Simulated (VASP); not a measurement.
Wanted: the native input for a VASP 6.6.1 run.

| Quantity | Value |
| --- | --- |
| Task | single point |
| Functional | PBE |
| Potentials or basis | VASP PAW PBE potentials, release 64 (Lu, Sc_sv) |
| Cutoff | 600 eV |
| k mesh | 5 × 5 × 7 |
| Occupations | gaussian, width 0.2 eV |
| Spin | no spin polarisation |
| Dipole correction | no |
| Further INCAR settings | ALGO = Normal; EDIFF = 1e-06; NBANDS = 25 |

The structure of LuSc lies in POSCAR:

```
LuSc
1.0
    3.9038336383      0.0000000000      0.0000000000
    0.0000000000      3.9038336383      0.0000000000
    0.0000000000      0.0000000000      3.5441163832
Lu Sc
1 1
Direct
    0.0000000000      0.0000000000      0.0000000000
    0.5000000000      0.5000000000      0.5000000000
```

The cell was generated, and may not be a known phase.

One way to write it, as run:

INCAR

```
  ALGO = Normal
  EDIFF = 1E-6
  ENCUT = 600
  GGA = PE
  GGA_COMPAT = F
  ISIF = 2
  ISMEAR = 0
  LASPH = T
  LCHARG = F
  LREAL = F
  LWAVE = F
  NBANDS = 25
  NELM = 120
  PREC = Accurate
  SIGMA = 0.2
```

KPOINTS

```
k-points
0
Gamma
  5 5 7
```

Potentials or basis: VASP PAW PBE potentials, release 64 (Lu, Sc_sv).

Command:

```sh
$ cat potpaw_PBE.64/Lu/POTCAR potpaw_PBE.64/Sc_sv/POTCAR > POTCAR
$ mpirun -np 1 vasp_std > vasp.out
```

It gave:

- Pressure: 0.2 GPa
- Band gap on the k mesh: zero (bands 18 and 19 overlap by 0.40 eV)

Caveat: spin-orbit coupling is left out, which moves the levels of the heavy elements.

It took 25 s on 1 thread of Intel Xeon 8481C, with other jobs on the host, peak memory 0.21 GiB.
